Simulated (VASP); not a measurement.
# Pb (Fm-3m) in VASP: single point with PBE

Aim: the single point of Pb with PBE.

Everything below comes from runs of VASP 6.6.1. Logs are shortened: lines on timing, memory, paths and dates and some standing lists are left out, and cuts for length are marked.

## 1. The cell of the first run

It takes space group Fm-3m (No. 225, cubic). Conventional cell: a = 4.950 Å, b = 4.950 Å, c = 4.950 Å, α = 90.00°, β = 90.00°, γ = 90.00°. Within 4.6 Å of Pb (site symmetry m-3m) lie 12 Pb at 3.50 Å.

## 2. Single point, PBE

Contents of INCAR:

```
SYSTEM = Pb
PREC = Accurate ; ENCUT = 500
EDIFF = 1E-6 ; ISMEAR = 0
SIGMA = 0.1 ; LREAL = .False.
LASPH = .True. ; NELM = 120
ALGO = Normal ; ISIF = 2
LWAVE = .False. ; LCHARG = .False.
GGA = PE ; NBANDS = 13
GGA_COMPAT = .False.
```

Contents of KPOINTS:

```
Automatic mesh
0
Gamma
  6 6 6
  0 0 0
```

Contents of POSCAR:

```
Pb
1.0
    0.0000000000      2.4749988096      2.4749988096
    2.4749988096      0.0000000000      2.4749988096
    2.4749988096      2.4749988096      0.0000000000
Pb
1
Direct
    0.0000000000      0.0000000000      0.0000000000
```

Potentials or basis: VASP PAW PBE potentials, release 64 (Pb_d).

Started as:

```sh
$ cat potpaw_PBE.64/Pb_d/POTCAR > POTCAR
$ mpirun -np 1 vasp_std > vasp.out
```

OUTCAR:

```text
SYSTEM = Pb
   PREC = Accurate
   ENCUT = 500
   EDIFF = 1E-6
   ISMEAR = 0
   LREAL = .False.
   LASPH = .True.
   NELM = 120
   ISIF = 2
   GGA = PE

 ion  position               nearest neighbor table
   1  0.000  0.000  0.000-

  LATTYP: Found a face centered cubic cell.
 ALAT       =     4.9499976192

  Lattice vectors:

 A1 = (   0.0000000000,   2.4749988096,   2.4749988096)
 A2 = (   2.4749988096,   0.0000000000,   2.4749988096)
 A3 = (   2.4749988096,   2.4749988096,   0.0000000000)

Analysis of symmetry for initial positions (statically):
=====================================================================
 Subroutine PRICEL returns:
 Original cell was already a primitive cell.

 Routine SETGRP: Setting up the symmetry group for a
 face centered cubic supercell.

 Subroutine GETGRP returns: Found 48 space group operations
 (whereof 48 operations were pure point group operations)
 out of a pool of 48 trial point group operations.

The static configuration has the point symmetry O_h .

Analysis of symmetry for dynamics (positions and initial velocities):
=====================================================================
 Subroutine PRICEL returns:
 Original cell was already a primitive cell.

 Routine SETGRP: Setting up the symmetry group for a
 face centered cubic supercell.

 Subroutine GETGRP returns: Found 48 space group operations
 (whereof 48 operations were pure point group operations)
 out of a pool of 48 trial point group operations.

The dynamic configuration has the point symmetry O_h .

 Subroutine INISYM returns: Found 48 space group operations
 (whereof 48 operations are pure point group operations),
 and found     1 'primitive' translations

----------------------------------------------------------------------------------------

                                     Primitive cell

  volume of cell :      30.3218

  direct lattice vectors                    reciprocal lattice vectors
     0.000000000  2.474998810  2.474998810    -0.202020299  0.202020299  0.202020299
     2.474998810  0.000000000  2.474998810     0.202020299 -0.202020299  0.202020299
     2.474998810  2.474998810  0.000000000     0.202020299  0.202020299 -0.202020299

  length of vectors
     3.500176883  3.500176883  3.500176883     0.349909422  0.349909422  0.349909422

  position of ions in fractional coordinates (direct lattice)
     0.000000000  0.000000000  0.000000000

  ion indices of the primitive-cell ions
   primitive index   ion index
                 1           1

[... 74 lines left out ...]
   NUPDOWN=      -1.0000    fix difference up-down
   EMIN   =  10.00;   EMAX   =-10.00  energy-range for DOS
   EFERMI =   0.00;   METHOD = LEGACY
   ISMEAR =     0;   SIGMA  =   0.10  broadening in eV -4-tet -1-fermi 0-gaus
   EFERMI_NEDOS =   21; number of points for ismear=-14 and -15
   IALGO  =     38    algorithm
   IMIX   =      4    mixing-type and parameters
     AMIX     =   0.40;   BMIX     =  1.00
     AMIX_MAG =   1.60;   BMIX_MAG =  1.00
  volume/ion in A,a.u.               =      30.32       204.62
  Fermi-wavevector in a.u.,A,eV,Ry     =   1.265317  2.391102 21.783280  1.601026
  Thomas-Fermi vector in A             =   2.398576
   LORBIT       =      0    0 simple, 1 ext, 2 COOP (PROOUT), +10 PAW based schemes
   GGA     = PE    functional components
   LHFCALC =     F    Hartree Fock is set to
   AEXX    =    0.0000 exact exchange contribution
   IVDW    =     0    specifies the selected vdW correction
   LEPSILON=     F    determine dielectric tensor
   LRPA    =     F    only Hartree local field effects (RPA)
 non-spin polarized calculation
 Gauss-broadening in eV      SIGMA  =   0.10
  energy-cutoff  :      500.00
  volume of cell :       30.32
 maximum number of plane-waves:       785
 NGX is ok and might be reduce to    28

 number of electron      13.9999999 magnetization

 Free energy of the ion-electron system (eV)
  ---------------------------------------------------
  ext. energy  EPLUGINS =         0.00000000
  ---------------------------------------------------
  free energy    TOTEN  =        -3.45243493 eV

  energy without entropy =       -3.44725131  energy(sigma->0) =       -3.44984312

 E-fermi :   7.4246     XC(G=0): -10.1754

 val. band max:        7.2940930793   @ k =  -0.3333   0.3333   0.1667
 cond. band min:       7.4943377100   @ k =   0.3333   0.1667   0.0000
 fundamental gap:      0.2002446306
 Fermi energy:         7.4245747304

 k-point     1 :       0.0000    0.0000    0.0000
  band No.  band energies     occupation
      1      -9.7637      2.00000
      2      -9.7637      2.00000
      3      -9.7637      2.00000
      4      -9.6275      2.00000
      5      -9.6275      2.00000
      6      -4.4609      2.00000
      7      14.7107      0.00000
      8      14.7107      0.00000
      9      14.7107      0.00000
     10      17.0521      0.00000
     11      18.6484      0.00000
     12      19.7739      0.00000
     13      19.7739      0.00000
[... 226 lines left out ...]
  band No.  band energies     occupation
      1      -9.8183      2.00000
      2      -9.7827      2.00000
      3      -9.5826      2.00000
      4      -9.5557      2.00000
      5      -9.4546      2.00000
      6       0.6578      2.00000
      7       4.8938      2.00000
      8       7.2212      1.99597
      9       7.8788      0.00000
     10      16.0995      0.00000
     11      16.9815      0.00000
     12      22.1116      0.00000
     13      22.4945      0.00000

------------------------ aborting loop because EDIFF is reached ----------------------------------------

  FORCE on cell =-STRESS in cart. coord.  units (eV):
  Direction    XX          YY          ZZ          XY          YZ          ZX
  --------------------------------------------------------------------------------------
  -------------------------------------------------------------------------------------
  Total        0.6137963      0.6137963      0.6137963      0.0000000     -0.0000000     -0.0000000
  in kB       32.4324564     32.4324564     32.4324564      0.0000000     -0.0000000     -0.0000000
  external PRESSURE =      32.4324564 kB  Pullay stress =       0.0000000 kB

 VOLUME and BASIS-vectors are now :
 -----------------------------------------------------------------------------
  energy-cutoff  :      500.00
  volume of cell :       30.32
      direct lattice vectors                 reciprocal lattice vectors
     0.000000000  2.474998810  2.474998810    -0.202020299  0.202020299  0.202020299
     2.474998810  0.000000000  2.474998810     0.202020299 -0.202020299  0.202020299
     2.474998810  2.474998810  0.000000000     0.202020299  0.202020299 -0.202020299

 POSITION                                       TOTAL-FORCE (eV/Angst)
 -----------------------------------------------------------------------------------
      0.00000      0.00000      0.00000         0.000000      0.000000     -0.000000
 -----------------------------------------------------------------------------------
    total drift:                               -0.000000     -0.000000     -0.000000

  FREE ENERGIE OF THE ION-ELECTRON SYSTEM (eV)
  ---------------------------------------------------
  free  energy   TOTEN  =        -3.4524349277 eV

  energy  without entropy=       -3.4472513135  energy(sigma->0) =       -3.44984312
```

OSZICAR:

```text
N       E                     dE             d eps       ncg     rms          rms(c)
DAV:   1     0.103852483708E+03    0.10385E+03   -0.70736E+03   416   0.120E+03
DAV:   2     0.149177490234E+01   -0.10236E+03   -0.99180E+02   436   0.293E+02
DAV:   3    -0.335112944745E+01   -0.48429E+01   -0.48247E+01   499   0.721E+01
DAV:   4    -0.345787784037E+01   -0.10675E+00   -0.10672E+00   527   0.114E+01
DAV:   5    -0.346248299891E+01   -0.46052E-02   -0.46051E-02   564   0.211E+00    0.542E-01
DAV:   6    -0.345432217310E+01    0.81608E-02   -0.11634E-02   570   0.191E+00    0.274E-01
DAV:   7    -0.345245927282E+01    0.18629E-02   -0.53895E-03   526   0.121E+00    0.890E-02
DAV:   8    -0.345244001761E+01    0.19255E-04   -0.41845E-04   539   0.331E-01    0.103E-02
DAV:   9    -0.345243654900E+01    0.34686E-05   -0.12074E-05   540   0.611E-02    0.502E-03
DAV:  10    -0.345243491357E+01    0.16354E-05   -0.82786E-07   353   0.104E-02    0.266E-04
DAV:  11    -0.345243492773E+01   -0.14162E-07   -0.12632E-07   328   0.419E-03
   1 F= -.34524349E+01 E0= -.34498431E+01  d E =-.518361E-02
```

Run time: 6.7 s. Hardware: 1 thread of Intel Xeon 8481C, shared host; peak memory 0.15 GiB.

Results:

```
Free energy            : -3.4524 eV
Pressure               : 3.2 GPa
Band gap on the k mesh : zero (bands 7 and 8 overlap by 8.96 eV)
```

Levels at points of the mesh, in eV from the Fermi level:
```
           k point  band 3  band 4  band 5  band 6  band 7  band 8  band 9  band 10  band 11  band 12
(0.00, 0.00, 0.00)  -17.19  -17.05  -17.05  -11.89    7.29    7.29    7.29     9.63    11.22    12.35
(0.50, 0.00, 0.00)  -17.18  -16.92  -16.92   -8.26   -4.34    5.45    5.45     9.11     9.33    11.07
(0.50, 0.50, 0.00)  -16.93  -16.88  -16.88   -6.84   -3.41    1.92    1.92     5.25     6.51    18.12
```

Caveat: the k points lie up to 0.37 Å⁻¹ apart, too coarse for converged energies and pressures of a metal; spin-orbit coupling is left out, which moves the levels of the heavy elements.

The gap in the log of VASP goes by the Fermi energy; the results here count the filled bands.